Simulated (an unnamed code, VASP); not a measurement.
TePb: VASP beside the unnamed code

Contents of POSCAR:

```
TePb
1.0
    0.0000000000      3.2350937503      3.2350937503
    3.2350937503      0.0000000000      3.2350937503
    3.2350937503      3.2350937503      0.0000000000
Te Pb
1 1
Direct
    0.5000000000      0.5000000000      0.5000000000
    0.0000000000      0.0000000000      0.0000000000
```

INCAR.step1

```
SYSTEM = TePb
  PREC = Accurate
  ENCUT = 520
  ISMEAR = 0
  SIGMA = 0.02
  LREAL = .FALSE.
  LASPH = .TRUE.
  NELM = 80
  NBANDS = 17
  GGA = PE
  ALGO = Normal
  EDIFF = 1E-4
  LWAVE = .TRUE.
  LCHARG = .FALSE.
```

File INCAR.step2:

```
SYSTEM = TePb
  PREC = Accurate
  ENCUT = 520
  EDIFF = 1E-6
  ISMEAR = 0
  SIGMA = 0.02
  LREAL = .FALSE.
  LASPH = .TRUE.
  NELM = 80
  ALGO = Normal
  ISIF = 2
  LWAVE = .FALSE.
  LCHARG = .FALSE.
  METAGGA = R2SCAN
  LMIXTAU = .TRUE.
  NBANDS = 17
  ISTART = 1
```

The input KPOINTS:

```
regular mesh
0
G
  8 8 8
  0 0 0
```

Input for the unnamed code:

```yaml
crystal:
  lattice:
    - [0.0, 3.2350937503, 3.2350937503]
    - [3.2350937503, 0.0, 3.2350937503]
    - [3.2350937503, 3.2350937503, 0.0]
  atoms:
    - { symbol: Te, position: [0.5, 0.5, 0.5] }
    - { symbol: Pb, position: [0.0, 0.0, 0.0] }
basis:
  ecutwfc: 500
kpoints:
  mp_grid: { grid: [8, 8, 8] }
hamiltonian:
  xc: r2scan
scf:
  occupations: { method: gaussian, width: 0.02 }
output:
  forces: true
  stress: true
  eigenvalues: true
```

Alike in both runs: task single point; functional r2SCAN; k mesh 8 × 8 × 8; occupations gaussian, width 0.02 eV; no spin polarisation.

|  | VASP | unnamed code |
| --- | --- | --- |
| version | VASP 6.6.1 | unnamed code |
| potentials or method | VASP PAW PBE potentials, release 64 (Te, Pb_d) | scalar-relativistic, plane waves, PAW |
| plane-wave cutoff (eV) | 520 | 500 |
| valence electrons in the cell | 20 | 30 |

```tsv
	VASP	unnamed code	unnamed code less VASP
gap on the k mesh at the Fermi level (eV)	1.03	1.03	-0.004
least direct gap on the mesh (eV)	1.03	1.03	-0.004
pressure (GPa)	1.3	1.3	0.00
```

VASP's potentials were made for PBE, not for r2SCAN. VASP's potentials hold 20 valence electrons a cell and the unnamed code's 30, so a difference there can come from the potentials and not from the codes.

Spin-orbit coupling is off throughout.

Cost of the runs:

- unnamed code: 5.8 s of wall time on 1 thread of an Arm Neoverse V2, started by `dft run input.yaml --threads 1 --pin off --max-ram 2560MiB --backend cpu --events-out ev --progress --plain --runs-dir out`.

Each time is that of a single run on a shared host, so it is rough. A time includes anything else that the run computed. The unnamed code was a development build.
